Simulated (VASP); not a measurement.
MgW:

```
Mg W
1.0
     4.68000    0.00000    0.00000
     0.00000    5.66000    0.00000
    -0.02834    0.00000    4.91992
Mg W
2 2
Direct
  0.50000 0.32000 0.75000
  0.50000 0.68000 0.25000
  0.00000 0.81800 0.75000
  0.00000 0.18200 0.25000
```

| Property | Result |
| --- | --- |
| Program | VASP 6.6.1 |
| Task | relaxation of cell and atoms |
| Functional | PBEsol |
| Potentials or basis | VASP PAW PBE potentials, release 64 (Mg, W_sv) |
| Cutoff | 600 eV |
| k mesh | 4 × 4 × 4 |
| Occupations | gaussian, width 0.1 eV |
| Spin | no spin polarisation |

At the start: pressure -21.8 GPa; volume 32.58 Å³/atom.

Task: How do energy, volume and symmetry change on relaxing?

Result: Over 14 steps the energy falls by 1911.1 meV/atom and the volume is 17.37 Å³/atom (-46.7 %); space group Pmma (No. 51, to 0.1 Å) before and after.

Step by step:
| step | energy change (eV) | largest force (eV/Å) | pressure (GPa) | volume (Å³) |
| --- | --- | --- | --- | --- |
| 1 | 0.0000 | 2.9024 | -21.78 | 130.32 |
| 2 | -6.1276 | 5.4453 | 29.59 | 63.20 |
| 3 | -7.2342 | 1.4286 | -3.05 | 75.13 |
| 4 | -7.2395 | 1.4413 | -1.42 | 74.22 |
| 5 | -7.5827 | 0.6189 | -0.05 | 70.52 |
| 6 | -7.6148 | 0.3162 | 1.09 | 69.16 |
| 7 | -7.6152 | 0.2720 | 1.27 | 68.96 |
| 8 | -7.6353 | 0.1650 | -0.84 | 70.25 |
| 9 | -7.6356 | 0.1505 | -1.09 | 70.43 |
| 10 | -7.6356 | 0.3449 | 1.03 | 69.65 |
| 11 | -7.6392 | 0.0908 | -0.06 | 70.04 |
| 12 | -7.6405 | 0.0839 | 0.01 | 69.89 |
| 13 | -7.6431 | 0.0683 | 0.15 | 69.46 |
| 14 | -7.6442 | 0.0259 | -0.10 | 69.47 |

Final structure:
```
Mg W
1.0
     3.76631    0.00000    0.01394
     0.00000    4.44230    0.00000
    -0.00967    0.00000    4.15190
Mg W
2 2
Direct
  0.50000 0.28891 0.75000
  0.50000 0.71109 0.25000
  0.00000 0.82366 0.75000
  0.00000 0.17634 0.25000
```

Caveat: the volume moved by over 15 % at a fixed basis, so the end points are rough; the PAW data sets were made with another functional, which shifts forces and pressure a little; the relaxation stopped at a loose force limit of 0.05 eV/Å, so its end isn't a converged minimum.

The PBEsol cell relaxation behind this (4 atoms in its input) took 7.5 min of wall time on one MPI rank of Intel Xeon 6975P-C (Granite Rapids). Command: `mpirun -np 1 vasp_std > vasp.out`. The host was shared with other jobs, which can slow a run.
